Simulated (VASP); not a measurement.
The system is Li2As.

```
CELL_PARAMETERS angstrom
0.00000 2.80389 2.80389
2.80389 0.00000 2.80389
2.80389 2.80389 0.00000
ATOMIC_POSITIONS crystal
Li 0.25000 0.25000 0.25000
Li 0.75000 0.75000 0.75000
As 0.00000 0.00000 0.00000
```

```yaml
Program: VASP 6.6.1
Task: relaxation of cell and atoms
Functional: PBE
Potentials_or_basis: VASP PAW PBE potentials, release 64 (Li_sv, As)
Cutoff: 750 eV
k_mesh: 6 × 6 × 6
Occupations: gaussian, width 0.1 eV
Spin: no spin polarisation
```

At the start: pressure 10.7 GPa; volume 14.70 Å³/atom.

Where does the relaxation end?

Over 4 steps the energy falls by 103.5 meV/atom and the volume is 18.55 Å³/atom (+26.2 %); space group Fm-3m (No. 225, to 0.1 Å) before and after.

Step by step:
```csv
step,energy change (eV),largest force (eV/Å),pressure (GPa),volume (Å³)
1,0.0000,0.0000,10.73,44.09
2,-0.2686,0.0000,3.14,50.67
3,-0.2881,0.0000,-1.78,59.11
4,-0.3104,0.0000,-0.20,55.64
```

Final structure:
```cif
data_structure
_symmetry_space_group_name_H-M 'P 1'
_symmetry_Int_Tables_number 1
_cell_length_a 4.2852
_cell_length_b 4.2852
_cell_length_c 4.2852
_cell_angle_alpha 60.000
_cell_angle_beta 60.000
_cell_angle_gamma 60.000
_cell_volume 55.64
loop_
_atom_site_label
_atom_site_type_symbol
_atom_site_fract_x
_atom_site_fract_y
_atom_site_fract_z
_atom_site_occupancy
Li1 Li 0.25000 0.25000 0.25000 1
Li2 Li 0.75000 0.75000 0.75000 1
As1 As 0.00000 0.00000 0.00000 1
```

Caveat: the volume moved by over 15 % at a fixed basis, so the end points are rough.

The PBE cell relaxation behind this (3 atoms in its input) took 33 s of wall time on one MPI rank of Intel Xeon 8481C. Launch command: `mpirun -np 1 vasp_std > vasp.out`. The host was shared with other jobs.
